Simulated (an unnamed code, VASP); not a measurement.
## Si: VASP beside the unnamed code

Contents of INCAR:

```
SYSTEM = Si
  PREC = Accurate
  ENCUT = 520
  EDIFF = 1E-6
  ISMEAR = 0
  SIGMA = 0.05
  LREAL = .False.
  LASPH = .True.
  NELM = 60
  ALGO = Normal
  ISIF = 2
  LWAVE = .False.
  LCHARG = .False.
  GGA = CA
  NBANDS = 11
```

Contents of KPOINTS:

```
Automatic mesh
0
Gamma
  12 12 12
  0 0 0
```

Contents of POSCAR:

```
Si
1.0
    0.0000000000      2.8459668840      2.5590069965
    2.6974229422      0.0000000000      2.5590069965
    2.6974229422      2.8459668840      0.0000000000
Si
2
Direct
    0.5000000000      0.5000000000      0.5000000000
    0.7500000000      0.7500000000      0.7500000000
```

Input for the unnamed code:

```yaml
crystal:
  lattice:
    - [0.0, 2.845966884, 2.5590069965]
    - [2.6974229422, 0.0, 2.5590069965]
    - [2.6974229422, 2.845966884, 0.0]
  atoms:
    - { symbol: Si, position: [0.5, 0.5, 0.5] }
    - { symbol: Si, position: [0.75, 0.75, 0.75] }
basis:
  ecutwfc: 420
kpoints:
  mp_grid: { grid: [12, 12, 12] }
hamiltonian:
  xc: lda
  pseudopotentials: { kind: paw, paw: { folder: soft_1 } }
scf:
  occupations: { method: gaussian, width: 0.05 }
output:
  forces: true
  stress: true
  eigenvalues: true
```

Change from the starting cell: strain +e along x and -e along y -0.0275, strain +e along z and -e/2 along x and y -0.0525.

Alike in both runs: task single point; functional LDA; k mesh 12 × 12 × 12; occupations gaussian, width 0.05 eV; no spin polarisation.

|  | VASP | unnamed code |
| --- | --- | --- |
| version | VASP 6.6.1 | unnamed code |
| potentials or method | VASP PAW LDA potentials, release 64 (Si), cutoff 520 eV | scalar-relativistic, plane waves, PAW |
| valence electrons in the cell | 8 | 8 |

```tsv
	VASP	unnamed code	unnamed code less VASP
gap on the k mesh at the Fermi level (eV)	none	none	-
pressure (GPa)	0.0	0.0	-0.05
traceless stress, the component that is largest in VASP (GPa)	-5.53	-5.53	-0.003
```

LDA's correlation is that of Perdew and Zunger in VASP and of Perdew and Wang (1992) in the unnamed code. A gap of «none» marks a metal or a gap that the smearing closes.

How long it took:

- unnamed code: 1.9 s of wall time on 1 thread of an AMD EPYC 9R45 (Zen 5), started by `dft run input.yaml --threads 1 --pin off --max-ram 2048MiB --backend cpu --events-out ev --progress --plain --runs-dir out`.

Each time is that of a single run on a host shared with other jobs, which can slow it. A run may also have computed things that aren't shown. The unnamed code was a development build.
